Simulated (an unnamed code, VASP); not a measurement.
Two plane-wave programs on GaP

```
Ga P
1.0
     0.00000    2.72525    2.72525
     2.72525    0.00000    2.72525
     2.72525    2.72525    0.00000
Ga P
1 1
Direct
  0.99661 0.00108 0.00654
  0.74990 0.75408 0.74758
```

Alike in both runs: functional LDA; k mesh 7 × 7 × 7; occupations methfessel-paxton of order 1, width 0.1 eV; no spin polarisation.

|  | VASP | unnamed code |
| --- | --- | --- |
| version | VASP 6.6.1 | unnamed code |
| potentials or method | VASP PAW LDA potentials, release 64 (Ga_d, P) | PseudoDojo standard (LDA files) |
| plane-wave cutoff (eV) | 520 | 1088 |
| valence electrons in the cell | 18 | 18 |
| task | single point | electron localisation function |

|  | VASP | unnamed code | unnamed code less VASP |
| --- | --- | --- | --- |
| gap on the k mesh at the Fermi level (eV) | 1.38 | 1.39 | +0.007 |
| least direct gap on the mesh (eV) | 1.58 | 1.55 | -0.034 |

LDA's correlation is that of Perdew and Zunger in VASP and of Perdew and Wang (1992) in the unnamed code.

Noted on the unnamed code's run: odd divisions of the mesh miss points on the zone boundary, where band edges often lie, so the gap on the mesh can be too wide.

Cost of the runs:

|  | VASP | unnamed code |
| --- | --- | --- |
| wall time | not given | 21 s |
| run on | 1 core | 1 thread |
| processor | AMD EPYC 7R13 | Intel Xeon Platinum 8581C (Emerald Rapids) |
| launch command | `mpirun -np 1 vasp_std > vasp.out` | `dft run input.yaml --threads 1 --pin off --max-ram 2560MiB --backend cpu --events-out ev --progress --plain --runs-dir out` |

Each time is that of a single run on a host shared with other jobs, which can slow it. A time includes anything else that the run computed. The unnamed code was a development build.
